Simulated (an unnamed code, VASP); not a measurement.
## One calculation of SnOs2, two programs

```
Sn Os
1.0
     7.99450    0.00000    0.00000
     0.00000    4.39593    0.00000
     0.00000    0.00000    2.94210
Sn Os
2 4
Direct
  0.50000 0.50000 0.50000
  0.00000 0.00000 0.00000
  0.29652 0.00000 0.50000
  0.79652 0.50000 0.00000
  0.70348 0.00000 0.50000
  0.20348 0.50000 0.00000
```

Alike in both runs: functional PBE; k mesh 4 × 4 × 6; occupations gaussian, width 0.1 eV; no spin polarisation.

The unnamed code relaxed the structure, and its values are those at the end. VASP's run is a single point on that final structure, the one shown.

```csv
,VASP,unnamed code
version,VASP 6.6.1,unnamed code
potentials or method,"VASP PAW PBE potentials, release 64 (Sn_d, Os)","scalar-relativistic, plane waves, PAW"
plane-wave cutoff (eV),520,420
valence electrons in the cell,60,92
```

The unnamed code gave:

```
gap on the k mesh at the Fermi level (eV) : none
pressure (GPa)                            : 0.0
rms of the force components (eV/Å)        : 0.003
```

Question: Which values does VASP return?

Answer: gap on the k mesh at the Fermi level (eV): none; pressure (GPa): 0.1; rms of the force components (eV/Å): 0.011.

A gap of «none» marks a metal or a gap that the smearing closes. With one functional, cell and mesh, what is left measures potentials, basis and numerics. VASP's potentials hold 60 valence electrons a cell and the unnamed code's 92, so a difference there can come from the potentials and not from the codes.

Neither program's run includes spin-orbit coupling.

Cost of the runs:

|  | unnamed code | VASP |
| --- | --- | --- |
| wall time | 6.7 min | not given |
| run on | 1 thread | 1 core |
| processor | Arm Neoverse V1 | Intel Xeon 6975P-C (Granite Rapids) |
| launch command | `dft run input.yaml --threads 1 --pin off --max-ram 2560MiB --backend cpu --events-out ev --progress --plain --runs-dir out` | `mpirun -np 1 vasp_std > vasp.out` |

Each run was timed once on a host shared with other jobs, which can slow it. The unnamed code's time covers its whole relaxation, of 25 steps. The unnamed code was a development build. These times show the scale of the cost.
